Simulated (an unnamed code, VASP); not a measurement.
## Ti in VASP and in the unnamed code

The input POSCAR:

```
Ti
1.0
    2.9357969437      0.0000000000      0.0000000000
   -1.4678984718      2.5424747336      0.0000000000
    0.0000000000      0.0000000000      4.6361929033
Ti
2
Direct
    0.4774907004      0.6869502717      0.2080213848
    0.5225092996      0.3130497283      0.7919786152
```

The input INCAR.step1:

```
  ALGO = Normal
  EDIFF = 1E-4
  ENCUT = 520
  GGA = PE
  ISMEAR = 0
  LASPH = True
  LCHARG = False
  LREAL = False
  LWAVE = True
  NBANDS = 19
  NELM = 60
  PREC = Accurate
  SIGMA = 0.15
```

The input INCAR.step2:

```
  ALGO = Normal
  EDIFF = 1E-6
  ENCUT = 520
  ISIF = 2
  ISMEAR = 0
  ISTART = 1
  LASPH = True
  LCHARG = False
  LMIXTAU = True
  LREAL = False
  LWAVE = False
  METAGGA = R2SCAN
  NBANDS = 19
  NELM = 60
  PREC = Accurate
  SIGMA = 0.15
```

The input KPOINTS:

```
k-points
0
Gamma
  12 12 8
```

Input for the unnamed code:

```yaml
crystal:
  lattice:
    - [2.9357969437, 0.0, 0.0]
    - [-1.4678984718, 2.5424747336, 0.0]
    - [0.0, 0.0, 4.6361929033]
  atoms:
    - { symbol: Ti, position: [0.4774907004, 0.6869502717, 0.2080213848] }
    - { symbol: Ti, position: [0.5225092996, 0.3130497283, 0.7919786152] }
basis:
  ecutwfc: 500
kpoints:
  mp_grid: { grid: [12, 12, 8] }
hamiltonian:
  xc: r2scan
scf:
  occupations: { method: gaussian, width: 0.15 }
output:
  forces: true
  stress: true
  eigenvalues: true
```

Change from the starting cell: all atoms moved at random, sigma 0.4 Å a component.

Alike in both runs: task single point; functional r2SCAN; k mesh 12 × 12 × 8; occupations gaussian, width 0.15 eV; no spin polarisation.

|  | VASP | unnamed code |
| --- | --- | --- |
| version | VASP 6.6.1 | unnamed code |
| potentials or method | VASP PAW PBE potentials, release 64 (Ti_sv) | scalar-relativistic, plane waves, PAW |
| plane-wave cutoff (eV) | 520 | 500 |
| valence electrons in the cell | 24 | 24 |

```tsv
	VASP	unnamed code	unnamed code less VASP
gap on the k mesh at the Fermi level (eV)	none	none	-
pressure (GPa)	2.9	2.2	-0.75
traceless stress, the component that is largest in VASP (GPa)	-4.61	-4.41	+0.201
rms of the force components (eV/Å)	1.366	1.283	-0.0828
```

VASP's potentials were made for PBE, not for r2SCAN. Atom by atom the forces differ by 0.085 eV/Å (rms over components). A gap of «none» marks a metal or a gap that the smearing closes. The functional is the same, so the differences come from potentials, cutoffs and numerics.

How long it took:

|  | VASP | unnamed code |
| --- | --- | --- |
| wall time | not given | 35 s |
| run on | 1 core | 1 thread |
| processor | virtual AMD Turin | Arm Neoverse V1 |
| launch command | `mpirun -np 1 vasp_std > vasp.out` | `dft run input.yaml --threads 1 --pin off --max-ram 2560MiB --backend cpu --events-out ev --progress --plain --runs-dir out` |

Each time is that of a single run on a shared host, so it is rough. A run may also have computed things that aren't shown. The unnamed code was a development build. These times show the scale of the cost.
